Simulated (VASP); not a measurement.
# KCd2P2 (Fmmm) in VASP: relaxation of cell and atoms with PBE

Aim: the relaxation of cell and atoms of KCd2P2 with PBE.

All numbers are computed with VASP 6.6.1; they aren't measurements. Logs are shortened: lines on timing, memory, paths and dates and some standing lists are left out, and cuts for length are marked.

## (1) The cell of the first run

The structure is orthorhombic, space group Fmmm (No. 69). Conventional cell: a = 6.167 Å, b = 7.142 Å, c = 11.044 Å, α = 90.00°, β = 90.00°, γ = 90.00°. K (site symmetry mmm) has 10 Cd at 3.40 to 4.10 Å and 8 P at 3.63 Å within 4.5 Å. Within 3.6 Å of Cd (site symmetry mm2) lie 4 P at 2.71 Å and 1 Cd at 2.85 Å and 2 K at 3.40 Å. P (site symmetry 222) has 4 Cd at 2.71 Å and 4 P at 3.08 to 3.57 Å and 4 K at 3.63 Å within 3.7 Å.

The cell was generated, and may not be a known phase.

## (2) Relaxation of cell and atoms, PBE

INCAR

```
ALGO     = Normal         # electronic algorithm
EDIFF    = 1E-7           # SCF threshold, eV
EDIFFG   = -0.01          # ionic threshold
ENCUT    = 500            # plane-wave cutoff, eV
GGA      = PE             # functional
GGA_COMPAT= False        
IBRION   = 2              # ionic algorithm
ISIF     = 3              # what is computed and relaxed
ISMEAR   = 0              # smearing method
LASPH    = True           # aspherical terms in the spheres
LCHARG   = False          # write CHGCAR
LREAL    = False          # projectors in reciprocal space
LWAVE    = False          # write WAVECAR
NELM     = 120            # most SCF steps
NELMIN   = 4            
NSW      = 100            # ionic steps
PREC     = Accurate       # precision mode
SIGMA    = 0.1            # smearing width, eV
```

KPOINTS

```
k-points
0
Gamma
  10 10 10
```

POSCAR

```
KCd2P2
1.0
    0.0000000000      3.5708008511      5.5217908956
    3.0833174309      0.0000000000      5.5217908956
    3.0833174309      3.5708008511      0.0000000000
K Cd P
1 2 2
Direct
    0.0000000000      0.0000000000      0.0000000000
    0.3710927739      0.3710927739      0.6289072261
    0.6289072261      0.6289072261      0.3710927739
    0.7500000000      0.7500000000      0.7500000000
    0.2500000000      0.2500000000      0.2500000000
```

Potentials or basis: VASP PAW PBE potentials, release 64 (K_sv, Cd, P).

Launch:

```sh
$ cat potpaw_PBE.64/K_sv/POTCAR potpaw_PBE.64/Cd/POTCAR potpaw_PBE.64/P/POTCAR > POTCAR
$ mpirun -np 1 vasp_std > vasp.out
```

OUTCAR:

```text
EDIFF = 1E-7
   EDIFFG = -0.01
   ENCUT = 500
   GGA = PE
   IBRION = 2
   ISIF = 3
   ISMEAR = 0
   LASPH = True
   LREAL = False
   NELM = 120
   NELMIN = 4
   NSW = 100
   PREC = Accurate

 ion  position               nearest neighbor table
   1  0.000  0.000  0.000-   3 3.40   3 3.40   2 3.40   2 3.40
   2  0.371  0.371  0.629-   5 2.71   5 2.71   4 2.71   4 2.71   3 2.85   1 3.40   1 3.40
   3  0.629  0.629  0.371-   5 2.71   5 2.71   4 2.71   4 2.71   2 2.85   1 3.40   1 3.40
   4  0.750  0.750  0.750-   2 2.71   2 2.71   3 2.71   3 2.71
   5  0.250  0.250  0.250-   2 2.71   2 2.71   3 2.71   3 2.71

  LATTYP: Found a face centered orthorhombic cell.
 ALAT       =     6.1666348618
 B/A-ratio  =     1.1581035463
 C/A-ratio  =     1.7908603377

  Lattice vectors:

 A1 = (   0.0000000000,   3.5708008511,   5.5217908956)
 A2 = (   3.0833174309,   0.0000000000,   5.5217908956)
 A3 = (   3.0833174309,   3.5708008511,   0.0000000000)

Analysis of symmetry for initial positions (statically):
=====================================================================
 Subroutine PRICEL returns:
 Original cell was already a primitive cell.

 Routine SETGRP: Setting up the symmetry group for a
 face centered orthorhombic supercell.

 Subroutine GETGRP returns: Found  8 space group operations
 (whereof  8 operations were pure point group operations)
 out of a pool of  8 trial point group operations.

The static configuration has the point symmetry D_2h.

Analysis of symmetry for dynamics (positions and initial velocities):
=====================================================================
 Subroutine PRICEL returns:
 Original cell was already a primitive cell.

 Routine SETGRP: Setting up the symmetry group for a
 face centered orthorhombic supercell.

 Subroutine GETGRP returns: Found  8 space group operations
 (whereof  8 operations were pure point group operations)
 out of a pool of  8 trial point group operations.

The dynamic configuration has the point symmetry D_2h.

 Subroutine INISYM returns: Found  8 space group operations
 (whereof  8 operations are pure point group operations),
 and found     1 'primitive' translations

----------------------------------------------------------------------------------------

                                     Primitive cell

  volume of cell :     121.5889

  direct lattice vectors                    reciprocal lattice vectors
     0.000000000  3.570800851  5.521790896    -0.162162999  0.140024611  0.090550332
     3.083317431  0.000000000  5.521790896     0.162162999 -0.140024611  0.090550332
     3.083317431  3.570800851  0.000000000     0.162162999  0.140024611 -0.090550332

  length of vectors
     6.575773218  6.324319811  4.717781798     0.232600715  0.232600715  0.232600715

  position of ions in fractional coordinates (direct lattice)
     0.000000000  0.000000000  0.000000000
     0.371092774  0.371092774  0.628907226
     0.628907226  0.628907226  0.371092774
     0.750000000  0.750000000  0.750000000
     0.250000000  0.250000000  0.250000000

  ion indices of the primitive-cell ions
   primitive index   ion index
                 1           1
                 2           2
                 3           3
                 4           4
                 5           5

----------------------------------------------------------------------------------------

 KPOINTS: k-points

Automatic generation of k-mesh.
 Grid dimensions read from file:
 generate k-points for:   10   10   10

 Generating k-lattice:

  Cartesian coordinates                     Fractional coordinates (reciprocal lattice)
    -0.016216300  0.014002461  0.009055033     0.100000000  0.000000000  0.000000000
     0.016216300 -0.014002461  0.009055033     0.000000000  0.100000000  0.000000000
     0.016216300  0.014002461 -0.009055033     0.000000000  0.000000000  0.100000000

  Length of vectors
     0.023260071  0.023260071  0.023260071

  Shift w.r.t. Gamma in fractional coordinates (k-lattice)
     0.000000000  0.000000000  0.000000000

 Subroutine IBZKPT returns following result:
 ===========================================

 Found    171 irreducible k-points:

 Following reciprocal coordinates:
            Coordinates               Weight
  0.000000  0.000000  0.000000      1.000000
  0.100000  0.000000  0.000000      8.000000
  0.200000  0.000000  0.000000      8.000000
  0.300000  0.000000  0.000000      8.000000
  0.400000  0.000000  0.000000      8.000000
  0.500000 -0.000000  0.000000      4.000000
[... 16 lines left out ...]
  0.300000  0.300000  0.000000      2.000000
  0.400000  0.300000 -0.000000      8.000000
 [... further k-points ...]
   k-points           NKPTS =    171   k-points in BZ     NKDIM =    171   number of bands    NBANDS=     25
   number of dos      NEDOS =    301   number of ions     NIONS =      5
   total plane-waves  NPLWV =  82944
   dimension x,y,z NGX =    48 NGY =   48 NGZ =   36
   dimension x,y,z NGXF=    96 NGYF=   96 NGZF=   72
   ions per type =               1   2   2
   NGX,Y,Z   is equivalent  to a cutoff of  12.14, 12.62, 12.69 a.u.
   NGXF,Y,Z  is equivalent  to a cutoff of  24.27, 25.24, 25.37 a.u.
 SYSTEM =  unknown system
   PREC   = accura    normal or accurate (medium, high low for compatibility)
   ISTART =      0    job   : 0-new  1-cont  2-samecut
   ICHARG =      2    charge: 1-file 2-atom 10-const
   ISPIN  =      1    spin polarized calculation?
   LNONCOLLINEAR =      F non collinear calculations
   LSORBIT =      F    spin-orbit coupling
   LASPH  =      T    aspherical Exc in radial PAW
   ENCUT  =  500.0 eV  36.75 Ry    6.06 a.u.  11.99 11.53  8.60*2*pi/ulx,y,z
   NELM   =    120;   NELMIN=  4; NELMDL= -5     # of ELM steps
   EDIFF  = 0.1E-06   stopping-criterion for ELM
   LREAL  =      F    real-space projection
   EDIFFG = -.1E-01   stopping-criterion for IOM
   NSW    =    100    number of steps for IOM
   IBRION =      2    ionic relax: 0-MD 1-quasi-New 2-CG
   NFREE  =      1    steps in history (QN), initial steepest desc. (CG)
   ISIF   =      3    stress and relaxation
   ISYM   =      2    0-nonsym 1-usesym 2-fastsym
   POTIM  = 0.5000    time-step for ionic-motion
   TEBEG  =    0.0;   TEEND  =   0.0 temperature during run
   PSTRESS=    0.0 pullay stress
   NELECT =      43.0000    total number of electrons
   NUPDOWN=      -1.0000    fix difference up-down
   EMIN   =  10.00;   EMAX   =-10.00  energy-range for DOS
   EFERMI =   0.00;   METHOD = LEGACY
   ISMEAR =     0;   SIGMA  =   0.10  broadening in eV -4-tet -1-fermi 0-gaus
   EFERMI_NEDOS =   21; number of points for ismear=-14 and -15
   IALGO  =     38    algorithm
   IMIX   =      4    mixing-type and parameters
     AMIX     =   0.40;   BMIX     =  1.00
     AMIX_MAG =   1.60;   BMIX_MAG =  1.00
  volume/ion in A,a.u.               =      24.32       164.10
  Fermi-wavevector in a.u.,A,eV,Ry     =   1.157710  2.187754 18.235779  1.340292
  Thomas-Fermi vector in A             =   2.294319
   LORBIT       =      0    0 simple, 1 ext, 2 COOP (PROOUT), +10 PAW based schemes
   GGA     = PE    functional components
   LHFCALC =     F    Hartree Fock is set to
   AEXX    =    0.0000 exact exchange contribution
   IVDW    =     0    specifies the selected vdW correction
   LEPSILON=     F    determine dielectric tensor
   LRPA    =     F    only Hartree local field effects (RPA)
 conjugate gradient relaxation of ions
 non-spin polarized calculation
 Gauss-broadening in eV      SIGMA  =   0.10
  energy-cutoff  :      500.00
  volume of cell :      121.59
 maximum number of plane-waves:      3112
   NGX = 23   NGY = 23   NGZ = 17

--------------------------------------- Ionic step        1  -------------------------------------------

 number of electron      42.9999999 magnetization

 Free energy of the ion-electron system (eV)
  ---------------------------------------------------
  ext. energy  EPLUGINS =         0.00000000
  ---------------------------------------------------
  free energy    TOTEN  =       -13.21188608 eV

  energy without entropy =      -13.20204162  energy(sigma->0) =      -13.20696385

------------------------ aborting loop because EDIFF is reached ----------------------------------------

  FORCE on cell =-STRESS in cart. coord.  units (eV):
  Direction    XX          YY          ZZ          XY          YZ          ZX
  --------------------------------------------------------------------------------------
  -------------------------------------------------------------------------------------
  Total        0.9226158      0.6997879     -0.0831524     -0.0000000      0.0000000      0.0000000
  in kB       12.1573140      9.2211098     -1.0956997     -0.0000000      0.0000000      0.0000000
  external PRESSURE =       6.7609080 kB  Pullay stress =       0.0000000 kB
[... 98 lines left out ...]
  FREE ENERGIE OF THE ION-ELECTRON SYSTEM (eV)
  ---------------------------------------------------
  free  energy   TOTEN  =       -13.2242192986 eV

  energy  without entropy=      -13.2136510114  energy(sigma->0) =      -13.21893516

[... ionic steps 4 to 10 ...]

--------------------------------------- Ionic step       11  -------------------------------------------

 number of electron      42.9999998 magnetization

------------------------ aborting loop because EDIFF is reached ----------------------------------------

  FORCE on cell =-STRESS in cart. coord.  units (eV):
  Direction    XX          YY          ZZ          XY          YZ          ZX
  --------------------------------------------------------------------------------------
  -------------------------------------------------------------------------------------
  Total        0.1218195      0.1138754      0.1309193     -0.0000000      0.0000000      0.0000000
  in kB        1.5739779      1.4713344      1.6915519     -0.0000000      0.0000000      0.0000000
  external PRESSURE =       1.5789547 kB  Pullay stress =       0.0000000 kB
[... 63 lines left out ...]
  energy  without entropy=      -13.2518344397  energy(sigma->0) =      -13.25859808

--------------------------------------- Ionic step       13  -------------------------------------------

 number of electron      42.9999999 magnetization

 Free energy of the ion-electron system (eV)
  ---------------------------------------------------
  ext. energy  EPLUGINS =         0.00000000
  ---------------------------------------------------
  free energy    TOTEN  =       -13.26552486 eV

  energy without entropy =      -13.25201074  energy(sigma->0) =      -13.25876780

 E-fermi :   2.4251     XC(G=0):  -9.3379

 val. band max:        2.4204934845   @ k =   0.5000   0.1000   0.2000
 cond. band min:       2.4270505166   @ k =  -0.2000   0.2000   0.2000
 fundamental gap:      0.0065570321
 Fermi energy:         2.4250815111

 k-point     1 :       0.0000    0.0000    0.0000
  band No.  band energies     occupation
      1     -27.7991      2.00000
      2     -11.3375      2.00000
      3     -11.3294      2.00000
      4     -11.2914      2.00000
      5      -8.6601      2.00000
      6      -7.3814      2.00000
[... 661 lines left out ...]
     24       3.7968      0.00000
     25       5.8891      0.00000

 [... further k-points ...]
[... 5 lines left out ...]
  --------------------------------------------------------------------------------------
  -------------------------------------------------------------------------------------
  Total        0.0003120      0.0047333     -0.0092792      0.0000000      0.0000000      0.0000000
  in kB        0.0040151      0.0609028     -0.1193951      0.0000000      0.0000000      0.0000000
  external PRESSURE =      -0.0181591 kB  Pullay stress =       0.0000000 kB
[... 20 lines left out ...]
  FREE ENERGIE OF THE ION-ELECTRON SYSTEM (eV)
  ---------------------------------------------------
  free  energy   TOTEN  =       -13.2655248568 eV

  energy  without entropy=      -13.2520107432  energy(sigma->0) =      -13.25876780

 reached required accuracy - stopping structural energy minimisation
```

Wall time 38 min (1 thread of AMD EPYC 9R45 (Zen 5), shared host); peak memory 0.62 GiB.

Results:

```
Free energy                           : -13.2655 eV
Relaxed volume                        : 24.90 Å³/atom
Relaxed cell                          : a = 6.376 Å, b = 6.164 Å, c = 4.895 Å, α = 69.33°, β = 64.76°, γ = 45.91°
Space group after relaxing (to 0.1 Å) : Fmmm (No. 69)
Energy gained by relaxing             : 10.7 meV/atom
Ionic steps                           : 13
Pressure after relaxing               : 0.0 GPa
Largest force after relaxing          : 0.003 eV/Å
Band gap on the k mesh                : zero (an odd number of electrons rules out a gap without spin polarisation)
```

Forces on the atoms (eV/Å):
```
K    0.000  0.000  0.000
Cd   0.000  0.000 -0.003
Cd   0.000  0.000  0.003
P    0.000  0.000  0.000
P    0.000  0.000  0.000
```

The path:
```tsv
step	energy change (eV)	largest force (eV/Å)	pressure (GPa)	volume (Å³)
1	0.0000	0.1144	0.68	121.59
2	-0.0101	0.1612	0.01	123.40
3	-0.0123	0.1980	-0.49	124.89
4	-0.0211	0.1746	-0.44	124.84
5	-0.0408	0.1348	-0.25	124.62
6	-0.0444	0.0434	0.10	123.88
7	-0.0507	0.1191	-0.09	124.32
8	-0.0513	0.0981	-0.02	124.18
9	-0.0514	0.1042	-0.04	124.22
10	-0.0533	0.0168	0.21	123.95
11	-0.0534	0.0056	0.16	124.00
12	-0.0535	0.0014	-0.12	124.93
13	-0.0536	0.0030	0.00	124.52
```

Final structure:
```
K Cd P
1.0
     0.00000    3.64799    5.22967
     3.26345    0.00000    5.22967
     3.26345    3.64799    0.00000
K Cd P
1 2 2
Direct
  0.00000 0.00000 0.00000
  0.35954 0.35954 0.64046
  0.64046 0.64046 0.35954
  0.75000 0.75000 0.75000
  0.25000 0.25000 0.25000
```
